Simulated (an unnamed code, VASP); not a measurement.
**One calculation of Zr, two programs**

The input INCAR:

```
PREC = Accurate ; ENCUT = 520
EDIFF = 1E-6 ; ISMEAR = -1
SIGMA = 0.03 ; LREAL = False
LASPH = True ; NELM = 80
ALGO = Normal ; ISIF = 2
LWAVE = False ; LCHARG = False
NBANDS = 12
```

KPOINTS

```
regular mesh
0
Gamma
  16 16 16
```

POSCAR

```
Zr
1.0
   -1.8462000000      1.8100000000      1.8100000000
    1.8100000000     -1.8462000000      1.8100000000
    1.8100000000      1.8100000000     -1.8462000000
Zr
1
Direct
    0.0000000000      0.0000000000      0.0000000000
```

Input for the unnamed code:

```yaml
crystal:
  lattice:
    - [-1.8462, 1.81, 1.81]
    - [1.81, -1.8462, 1.81]
    - [1.81, 1.81, -1.8462]
  atoms:
    - { symbol: Zr, position: [0.0, 0.0, 0.0] }
kpoints:
  mp_grid: { grid: [16, 16, 16] }
  band_path:
    path:
      - [0.0, 0.0, 0.0]
      - [0.0, 0.0, 0.5]
      - [-0.5, 0.5, 0.5]
      - [-0.7548769728, 0.2451230272, 0.2451230272]
      - [0.2451230272, 0.2451230272, 0.2451230272]
      - [0.0, 0.0, 0.0]
      - [-0.5, 0.0, 0.5]
    npoints: 5
scf:
  occupations: { method: fermi_dirac, width: 0.03 }
hamiltonian:
  xc: lda
  pseudopotentials: { kind: all_electron, lapw: { basis_error: 0.0005 } }
output:
  forces: true
  stress: true
  eigenvalues: true
```

Change from the starting cell: equal xy, yz and zx shear strains of -2 %.

Alike in both runs: task single point; functional LDA; k mesh 16 × 16 × 16; occupations fermi-dirac, width 0.03 eV; no spin polarisation.

|  | VASP | unnamed code |
| --- | --- | --- |
| version | VASP 6.6.1 | unnamed code |
| potentials or method | VASP PAW LDA potentials, release 64 (Zr_sv), cutoff 520 eV | all-electron LAPW, scalar-relativistic |

The unnamed code gave:

```
pressure (GPa)                                                : -9.5
traceless stress, the component that is largest in VASP (GPa) : 0.38
```

Question: Estimate VASP's values.

Answer: Pressure (GPa): -9.4; traceless stress, the component that is largest in VASP (GPa): 0.37.

LDA's correlation is that of Perdew and Zunger in VASP and of Perdew and Wang (1992) in the unnamed code. The unnamed code ran all-electron here, and VASP with PAW potentials.

How long it took:

|  | unnamed code | VASP |
| --- | --- | --- |
| wall time | 35 s | not given |
| run on | 1 thread | 1 core |
| processor | Arm Neoverse V2 | Intel Xeon 8259CL |
| launch command | `dft run input.yaml --threads 1 --pin off --max-ram 3072MiB --backend cpu --events-out ev --progress --plain --runs-dir out` | `mpirun -np 1 vasp_std > vasp.out` |

Each time is that of a single run on a shared host, so it is rough. A run may also have computed things that aren't shown. The unnamed code was a development build.
